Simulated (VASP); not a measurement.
# Tm3F (Im-3m) in VASP: single point with PBE

Aim: the single point of Tm3F with PBE.

All numbers are computed with VASP 6.6.1; they aren't measurements. Logs are shortened: lines on timing, memory, paths and dates and some standing lists are left out, and cuts for length are marked.

**1. The cell of the first run**

The structure is cubic, space group Im-3m (No. 229). The conventional cell has a = 5.928 Å, b = 5.928 Å, c = 5.928 Å, α = 90.00°, β = 90.00°, γ = 90.00°. Within 3.9 Å of Tm (site symmetry 4/mmm) lie 4 Tm at 2.96 Å and 2 F at 2.96 Å. F (site symmetry m-3m) has 6 Tm at 2.96 Å within 3.9 Å.

The cell was generated, and may not be a known phase.

**2. Single point, PBE**

File INCAR:

```
PREC = Accurate
ENCUT = 800
EDIFF = 1E-6
ISMEAR = 0
SIGMA = 0.1
LREAL = False
LASPH = True
NELM = 300
ALGO = All
ISIF = 2
LWAVE = False
LCHARG = False
GGA = PE
NBANDS = 46
GGA_COMPAT = False
LMAXMIX = 6
ISEARCH = 1
KPAR = 4
```

File KPOINTS:

```
Automatic mesh
0
Gamma
  4 4 4
```

File POSCAR:

```
Tm3F
1.0
   -2.9637639222      2.9637639222      2.9637639222
    2.9637639222     -2.9637639222      2.9637639222
    2.9637639222      2.9637639222     -2.9637639222
Tm F
3 1
Direct
    0.0000000000      0.5000000000      0.5000000000
    0.5000000000      0.0000000000      0.5000000000
    0.5000000000      0.5000000000      0.0000000000
    0.0000000000      0.0000000000      0.0000000000
```

Potentials or basis: VASP PAW PBE potentials, release 64 (Tm, F).

Command:

```sh
$ cat potpaw_PBE.64/Tm/POTCAR potpaw_PBE.64/F/POTCAR > POTCAR
$ mpirun -np 4 vasp_std > vasp.out
```

OUTCAR:

```text
PREC = Accurate
   ENCUT = 800
   EDIFF = 1E-6
   ISMEAR = 0
   LREAL = False
   LASPH = True
   NELM = 300
   ISIF = 2
   GGA = PE

 ion  position               nearest neighbor table
   1  0.000  0.500  0.500-   2 2.96   3 2.96   3 2.96   2 2.96
   2  0.500  0.000  0.500-   1 2.96   3 2.96   3 2.96   1 2.96
   3  0.500  0.500  0.000-   1 2.96   2 2.96   2 2.96   1 2.96
   4  0.000  0.000  0.000-

  LATTYP: Found a body centered cubic cell.
 ALAT       =     5.9275278444

  Lattice vectors:

 A1 = (  -2.9637639222,   2.9637639222,   2.9637639222)
 A2 = (   2.9637639222,  -2.9637639222,   2.9637639222)
 A3 = (   2.9637639222,   2.9637639222,  -2.9637639222)

Analysis of symmetry for initial positions (statically):
=====================================================================
 Subroutine PRICEL returns:
 Original cell was already a primitive cell.

 Routine SETGRP: Setting up the symmetry group for a
 body centered cubic supercell.

 Subroutine GETGRP returns: Found 48 space group operations
 (whereof 48 operations were pure point group operations)
 out of a pool of 48 trial point group operations.

The static configuration has the point symmetry O_h .

Analysis of symmetry for dynamics (positions and initial velocities):
=====================================================================
 Subroutine PRICEL returns:
 Original cell was already a primitive cell.

 Routine SETGRP: Setting up the symmetry group for a
 body centered cubic supercell.

 Subroutine GETGRP returns: Found 48 space group operations
 (whereof 48 operations were pure point group operations)
 out of a pool of 48 trial point group operations.

The dynamic configuration has the point symmetry O_h .

 Subroutine INISYM returns: Found 48 space group operations
 (whereof 48 operations are pure point group operations),
 and found     1 'primitive' translations

----------------------------------------------------------------------------------------

                                     Primitive cell

  volume of cell :     104.1336

  direct lattice vectors                    reciprocal lattice vectors
    -2.963763922  2.963763922  2.963763922     0.000000000  0.168704395  0.168704395
     2.963763922 -2.963763922  2.963763922     0.168704395  0.000000000  0.168704395
     2.963763922  2.963763922 -2.963763922     0.168704395  0.168704395  0.000000000

  length of vectors
     5.133389695  5.133389695  5.133389695     0.238584044  0.238584044  0.238584044

  position of ions in fractional coordinates (direct lattice)
     0.000000000  0.500000000  0.500000000
     0.500000000  0.000000000  0.500000000
     0.500000000  0.500000000  0.000000000
     0.000000000  0.000000000  0.000000000

  ion indices of the primitive-cell ions
   primitive index   ion index
                 1           1
                 2           2
                 3           3
                 4           4

----------------------------------------------------------------------------------------

 KPOINTS: Automatic mesh

Automatic generation of k-mesh.
 Grid dimensions read from file:
 generate k-points for:    4    4    4

 Generating k-lattice:

  Cartesian coordinates                     Fractional coordinates (reciprocal lattice)
     0.000000000  0.042176099  0.042176099     0.250000000  0.000000000  0.000000000
     0.042176099  0.000000000  0.042176099     0.000000000  0.250000000  0.000000000
     0.042176099  0.042176099  0.000000000     0.000000000  0.000000000  0.250000000

  Length of vectors
     0.059646011  0.059646011  0.059646011

  Shift w.r.t. Gamma in fractional coordinates (k-lattice)
     0.000000000  0.000000000  0.000000000

 Subroutine IBZKPT returns following result:
 ===========================================

 Found      8 irreducible k-points:

 Following reciprocal coordinates:
            Coordinates               Weight
  0.000000  0.000000  0.000000      1.000000
  0.250000  0.000000  0.000000     12.000000
  0.500000  0.000000  0.000000      6.000000
  0.250000  0.250000  0.000000     24.000000
  0.250000  0.250000  0.250000      2.000000
 -0.250000  0.250000  0.250000      6.000000
  0.500000  0.500000  0.250000     12.000000
  0.500000  0.500000  0.500000      1.000000
   k-points           NKPTS =      8   k-points in BZ     NKDIM =      8   number of bands    NBANDS=     46
   number of dos      NEDOS =    301   number of ions     NIONS =      4
   total plane-waves  NPLWV = 110592
   dimension x,y,z NGX =    48 NGY =   48 NGZ =   48
   dimension x,y,z NGXF=    96 NGYF=   96 NGZF=   96
   ions per type =               3   1
   NGX,Y,Z   is equivalent  to a cutoff of  15.54, 15.54, 15.54 a.u.
   NGXF,Y,Z  is equivalent  to a cutoff of  31.09, 31.09, 31.09 a.u.
 SYSTEM =  unknown system
   PREC   = accura    normal or accurate (medium, high low for compatibility)
   ISTART =      0    job   : 0-new  1-cont  2-samecut
   ICHARG =      2    charge: 1-file 2-atom 10-const
   ISPIN  =      1    spin polarized calculation?
   LNONCOLLINEAR =      F non collinear calculations
   LSORBIT =      F    spin-orbit coupling
   LASPH  =      T    aspherical Exc in radial PAW
   ENCUT  =  800.0 eV  58.80 Ry    7.67 a.u.  11.84 11.84 11.84*2*pi/ulx,y,z
   NELM   =    300;   NELMIN=  2; NELMDL= -5     # of ELM steps
   EDIFF  = 0.1E-05   stopping-criterion for ELM
   LREAL  =      F    real-space projection
   EDIFFG = 0.1E-04   stopping-criterion for IOM
   NSW    =      0    number of steps for IOM
   IBRION =     -1    ionic relax: 0-MD 1-quasi-New 2-CG
   NFREE  =      0    steps in history (QN), initial steepest desc. (CG)
   ISIF   =      2    stress and relaxation
   ISYM   =      2    0-nonsym 1-usesym 2-fastsym
   POTIM  = 0.5000    time-step for ionic-motion
   TEBEG  =    0.0;   TEEND  =   0.0 temperature during run
   PSTRESS=    0.0 pullay stress
   NELECT =      76.0000    total number of electrons
   NUPDOWN=      -1.0000    fix difference up-down
   EMIN   =  10.00;   EMAX   =-10.00  energy-range for DOS
   EFERMI =   0.00;   METHOD = LEGACY
   ISMEAR =     0;   SIGMA  =   0.10  broadening in eV -4-tet -1-fermi 0-gaus
   EFERMI_NEDOS =   21; number of points for ismear=-14 and -15
   IALGO  =     58    algorithm
   IMIX   =      4    mixing-type and parameters
     AMIX     =   0.40;   BMIX     =  1.00
     AMIX_MAG =   1.60;   BMIX_MAG =  1.00
  volume/ion in A,a.u.               =      26.03       175.68
  Fermi-wavevector in a.u.,A,eV,Ry     =   1.473949  2.785360 29.559002  2.172525
  Thomas-Fermi vector in A             =   2.588780
   LORBIT       =      0    0 simple, 1 ext, 2 COOP (PROOUT), +10 PAW based schemes
   GGA     = PE    functional components
   LHFCALC =     F    Hartree Fock is set to
   AEXX    =    0.0000 exact exchange contribution
   IVDW    =     0    specifies the selected vdW correction
   LEPSILON=     F    determine dielectric tensor
   LRPA    =     F    only Hartree local field effects (RPA)
 non-spin polarized calculation
 Gauss-broadening in eV      SIGMA  =   0.10
  energy-cutoff  :      800.00
  volume of cell :      104.13
 maximum number of plane-waves:      5425
   NGX = 23   NGY = 23   NGZ = 23

 number of electron      75.9999988 magnetization

 Free energy of the ion-electron system (eV)
  ---------------------------------------------------
  ext. energy  EPLUGINS =         0.00000000
  ---------------------------------------------------
  free energy    TOTEN  =       -14.49417455 eV

  energy without entropy =      -14.30414072  energy(sigma->0) =      -14.39915764

 E-fermi :   1.8757     XC(G=0):  -9.8866

 val. band max:        1.8632161264   @ k =   0.5000   0.5000   0.2500
 cond. band min:       1.8890417532   @ k =  -0.2500   0.2500   0.2500
 fundamental gap:      0.0258256268
 Fermi energy:         1.8757496746

 k-point     1 :       0.0000    0.0000    0.0000
  band No.  band energies     occupation
      1     -48.0895      2.00000
      2     -47.9198      2.00000
      3     -47.9198      2.00000
      4     -22.1945      2.00000
      5     -22.1945      2.00000
      6     -22.1945      2.00000
[... 38 lines left out ...]
     45       7.5445      0.00000
     46       7.8819      0.00000

 k-point     2 :       0.2500    0.0000    0.0000
  band No.  band energies     occupation
      1     -48.0678      2.00000
      2     -47.9415      2.00000
      3     -47.9204      2.00000
      4     -22.1985      2.00000
      5     -22.0175      2.00000
      6     -22.0044      2.00000
[... 38 lines left out ...]
     45       5.7710      0.00000
     46       5.8552      0.00000

 k-point     3 :       0.5000    0.0000    0.0000
  band No.  band energies     occupation
      1     -48.0323      2.00000
      2     -47.9770      2.00000
      3     -47.9210      2.00000
      4     -22.2025      2.00000
      5     -21.6318      2.00000
      6     -21.5457      2.00000
[... 38 lines left out ...]
     45       4.5009      0.00000
     46       5.5178      0.00000

 k-point     4 :       0.2500    0.2500    0.0000
  band No.  band energies     occupation
      1     -48.0326      2.00000
      2     -47.9764      2.00000
      3     -47.9214      2.00000
      4     -22.0255      2.00000
      5     -22.0137      2.00000
      6     -21.6002      2.00000
[... 38 lines left out ...]
     45       4.6116      0.00000
     46       5.1754      0.00000

 k-point     5 :       0.2500    0.2500    0.2500
  band No.  band energies     occupation
      1     -47.9770      2.00000
      2     -47.9770      2.00000
      3     -47.9770      2.00000
      4     -21.6079      2.00000
      5     -21.5669      2.00000
      6     -21.5669      2.00000
[... 38 lines left out ...]
     45       5.2244      0.00000
     46       5.6594      0.00000

 k-point     6 :      -0.2500    0.2500    0.2500
  band No.  band energies     occupation
      1     -48.0556      2.00000
      2     -47.9757      2.00000
      3     -47.8983      2.00000
      4     -22.2084      2.00000
      5     -22.2084      2.00000
      6     -21.6148      2.00000
[... 38 lines left out ...]
     45       4.5804      0.00000
     46       4.8167      0.00000

 k-point     7 :       0.5000    0.5000    0.2500
  band No.  band energies     occupation
      1     -48.0316      2.00000
      2     -48.0102      2.00000
      3     -47.8877      2.00000
      4     -22.2181      2.00000
      5     -22.0477      2.00000
      6     -22.0344      2.00000
[... 38 lines left out ...]
     45       3.4528      0.00000
     46       3.9622      0.00000

 k-point     8 :       0.5000    0.5000    0.5000
  band No.  band energies     occupation
      1     -48.0309      2.00000
      2     -48.0309      2.00000
      3     -47.8670      2.00000
      4     -22.2333      2.00000
      5     -22.2333      2.00000
      6     -22.2333      2.00000
[... 38 lines left out ...]
     45       3.9481      0.00000
     46       3.9481      0.00000

------------------------ aborting loop because EDIFF is reached ----------------------------------------

  FORCE on cell =-STRESS in cart. coord.  units (eV):
  Direction    XX          YY          ZZ          XY          YZ          ZX
  --------------------------------------------------------------------------------------
  -------------------------------------------------------------------------------------
  Total        0.6277684      0.6277684      0.6277684      0.0000000      0.0000000     -0.0000000
  in kB        9.6587116      9.6587116      9.6587116      0.0000000      0.0000000     -0.0000000
  external PRESSURE =       9.6587116 kB  Pullay stress =       0.0000000 kB

 VOLUME and BASIS-vectors are now :
 -----------------------------------------------------------------------------
  energy-cutoff  :      800.00
  volume of cell :      104.13
      direct lattice vectors                 reciprocal lattice vectors
    -2.963763922  2.963763922  2.963763922     0.000000000  0.168704395  0.168704395
     2.963763922 -2.963763922  2.963763922     0.168704395  0.000000000  0.168704395
     2.963763922  2.963763922 -2.963763922     0.168704395  0.168704395  0.000000000

 POSITION                                       TOTAL-FORCE (eV/Angst)
 -----------------------------------------------------------------------------------
      2.96376      0.00000      0.00000        -0.000000     -0.000000      0.000000
      0.00000      2.96376      0.00000         0.000000      0.000000     -0.000000
      0.00000      0.00000      2.96376         0.000000     -0.000000      0.000000
      0.00000      0.00000      0.00000        -0.000000      0.000000     -0.000000
 -----------------------------------------------------------------------------------
    total drift:                               -0.000000     -0.000000      0.000000

  FREE ENERGIE OF THE ION-ELECTRON SYSTEM (eV)
  ---------------------------------------------------
  free  energy   TOTEN  =       -14.4941745484 eV

  energy  without entropy=      -14.3041560130  energy(sigma->0) =      -14.39916528
```

It took 16 min on 4 MPI ranks of AMD EPYC 7R43 (Zen 3), shared host; peak memory 0.4 GiB.

Results:

- Free energy: -14.4942 eV
- Pressure: 1.0 GPa
- Band gap on the k mesh: zero (bands 38 and 39 overlap by 0.05 eV)

Levels at points of the mesh, in eV from the Fermi level:
```tsv
k point	band 35	band 36	band 37	band 38	band 39	band 40	band 41	band 42	band 43	band 44
(0.00, 0.00, 0.00)	-0.07	-0.07	-0.07	-0.07	-0.04	-0.04	-0.04	0.36	0.36	2.95
(0.50, 0.00, 0.00)	-0.14	-0.10	-0.07	-0.07	-0.07	0.33	1.21	1.29	1.86	2.10
(0.50, 0.50, 0.50)	-0.08	-0.08	-0.02	-0.02	-0.02	0.75	0.75	0.75	0.98	1.62
```

Caveat: the k points lie up to 0.37 Å⁻¹ apart; spin-orbit coupling is left out, which moves the levels of the heavy elements; the run has no spin polarisation; semilocal functionals describe open f shells poorly, which spoils levels, moments and volumes.

The gap in the log of VASP goes by the Fermi energy; the results here count the filled bands.